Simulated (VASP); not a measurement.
WF: relaxation of cell and atoms with PBE

Crystal: WF.

```
W F
1.0
     1.36589    0.78860    5.06960
    -1.36589    0.78860    5.06960
     0.00000   -1.57719    5.06960
W F
1 1
Direct
  0.81412 0.81412 0.81412
  0.93712 0.93712 0.93712
```

```
Program                : VASP 6.6.1
Task                   : relaxation of cell and atoms
Functional             : PBE
Potentials or basis    : VASP PAW PBE potentials, release 64 (W_sv, F)
Cutoff                 : 600 eV
k mesh                 : 11 × 11 × 11
Occupations            : fermi-dirac, width 0.05 eV
Spin                   : no spin polarisation
Dipole correction      : no
Further INCAR settings : ALGO = Normal; EDIFF = 1e-07; IBRION = 2; EDIFFG = -0.01; NSW = 60; ISIF = 3
```

- Relaxed volume: 15.77 Å³/atom
- Relaxed cell: a = 5.112 Å, b = 5.112 Å, c = 5.112 Å, α = 31.06°, β = 31.06°, γ = 31.06°
- Space group after relaxing (to 0.1 Å): R3m (No. 160)
- Energy gained by relaxing: 3.8 meV/atom
- Ionic steps: 13
- Pressure after relaxing: 0.1 GPa
- Largest force after relaxing: 0.005 eV/Å
- Band gap on the k mesh: zero (an odd number of electrons rules out a gap without spin polarisation)

Forces on the atoms (eV/Å):
```
W    0.000  0.000 -0.005
F    0.000  0.000  0.005
```

Step by step:
| step | energy change (eV) | largest force (eV/Å) | pressure (GPa) | volume (Å³) |
| --- | --- | --- | --- | --- |
| 1 | 0.0000 | 0.3973 | 1.67 | 32.76 |
| 2 | 0.0352 | 1.2184 | -5.45 | 33.58 |
| 3 | -0.0026 | 0.0168 | 0.05 | 32.93 |
| 4 | -0.0026 | 0.0275 | 0.10 | 32.92 |
| 5 | -0.0030 | 0.0562 | -0.44 | 32.99 |
| 6 | -0.0030 | 0.0549 | -0.42 | 32.99 |
| 7 | -0.0036 | 0.0536 | -0.39 | 32.89 |
| 8 | -0.0051 | 0.0560 | -0.26 | 32.58 |
| 9 | -0.0070 | 0.0858 | 0.13 | 31.98 |
| 10 | -0.0045 | 0.2433 | 1.46 | 30.77 |
| 11 | -0.0070 | 0.1595 | 0.57 | 31.65 |
| 12 | -0.0073 | 0.1076 | 0.40 | 31.61 |
| 13 | -0.0076 | 0.0054 | 0.06 | 31.54 |

Final structure:
```
CELL_PARAMETERS angstrom
1.36851 0.79011 4.86136
-1.36851 0.79011 4.86136
0.00000 -1.58021 4.86136
ATOMIC_POSITIONS crystal
W 0.81075 0.81075 0.81075
F 0.94049 0.94049 0.94049
```

Levels at points of the mesh, in eV from the Fermi level:
```
           k point  band 7  band 8  band 9  band 10  band 11  band 12  band 13  band 14
(0.00, 0.00, 0.00)   -6.54   -4.02   -4.02    -0.22    -0.18    -0.18     3.58     3.58
```

Wall time 34 min on 1 thread of Intel(R) Xeon(R) 6975P-C (Granite Rapids), on a shared host, peak memory 0.36 GiB.

Caveat: spin-orbit coupling is left out, which moves the levels of the heavy elements; an odd number of electrons without spin polarisation forces a metal; a magnetic or distorted state may lie lower.
